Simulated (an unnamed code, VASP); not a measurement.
**One calculation of InSb, two programs**

The input INCAR:

```
SYSTEM = InSb
ALGO = Normal
EDIFF = 1E-6
ENCUT = 500
GGA = PE
GGA_COMPAT = .False.
ISIF = 2
ISMEAR = 0
LASPH = .True.
LCHARG = .False.
LREAL = .False.
LWAVE = .False.
NBANDS = 16
NELM = 120
PREC = Accurate
SIGMA = 0.01
```

KPOINTS

```
k-points
0
Gamma
  10 10 10
  0 0 0
```

Contents of POSCAR:

```
InSb
1.0
    0.0000000000      3.3009795943      3.3672399780
    3.3009795943      0.0000000000      3.3672399780
    3.3009795943      3.3009795943      0.0000000000
In Sb
1 1
Direct
    0.0000000000      0.0000000000      0.0000000000
    0.2500000000      0.2500000000      0.2500000000
```

Input for the unnamed code:

```yaml
crystal:
  lattice:
    - [0.0, 3.3009795943, 3.367239978]
    - [3.3009795943, 0.0, 3.367239978]
    - [3.3009795943, 3.3009795943, 0.0]
  atoms:
    - { symbol: In, position: [0.0, 0.0, 0.0] }
    - { symbol: Sb, position: [0.25, 0.25, 0.25] }
basis:
  ecutwfc: 420
kpoints:
  mp_grid: { grid: [10, 10, 10] }
  band_path:
    path:
      - [0.0, 0.0, 0.0]
      - [0.0, 0.0, 0.0]
      - [0.4125283283, 0.4125283283, 0.0]
      - [0.0, 0.408984375, 0.408984375]
      - [0.5, 0.5, 0.5]
      - [0.0, 0.0, 0.5]
      - [0.0064309546, 0.0064309546, 0.0]
      - [-0.0064309546, -0.0064309546, 0.0]
      - [0.0064309546, 0.0064309546, 0.0]
      - [-0.0064309546, -0.0064309546, 0.0]
    npoints: 1
hamiltonian:
  xc: pbe
  pseudopotentials: { kind: paw }
scf:
  occupations: { method: gaussian, width: 0.01 }
  n_extra_bands: 5
output:
  forces: true
  stress: true
  eigenvalues: true
```

Alike in both runs: task single point; functional PBE; k mesh 10 × 10 × 10; occupations gaussian, width 0.01 eV; no spin polarisation.

|  | VASP | unnamed code |
| --- | --- | --- |
| version | VASP 6.6.1 | unnamed code |
| potentials or method | VASP PAW PBE potentials, release 64 (In_d, Sb) | scalar-relativistic, plane waves, PAW |
| plane-wave cutoff (eV) | 500 | 420 |
| valence electrons in the cell | 18 | 28 |

|  | VASP | unnamed code | unnamed code less VASP |
| --- | --- | --- | --- |
| gap on the k mesh at the Fermi level (eV) | none | none | - |
| pressure (GPa) | -0.2 | -0.2 | +0.02 |
| traceless stress, the component that is largest in VASP (GPa) | -0.36 | -0.36 | +0.001 |

A gap of «none» marks a metal or a gap that the smearing closes. VASP's potentials hold 18 valence electrons a cell and the unnamed code's 28, so a difference there can come from the potentials and not from the codes.

Spin-orbit coupling is off throughout.

Time and hardware:

|  | unnamed code | VASP |
| --- | --- | --- |
| wall time | 18 s | not given |
| run on | 4 threads | 1 core |
| processor | AMD EPYC 7571 | Intel Xeon 8259CL |
| launch command | `dft run input.yaml --threads 4 --pin off --max-ram 8192MiB --backend cpu --events-out ev --progress --plain --runs-dir out` | `mpirun -np 1 vasp_std > vasp.out` |

Each run was timed once on a shared host, so it is rough. A run may also have computed things that aren't shown. The unnamed code was a development build.
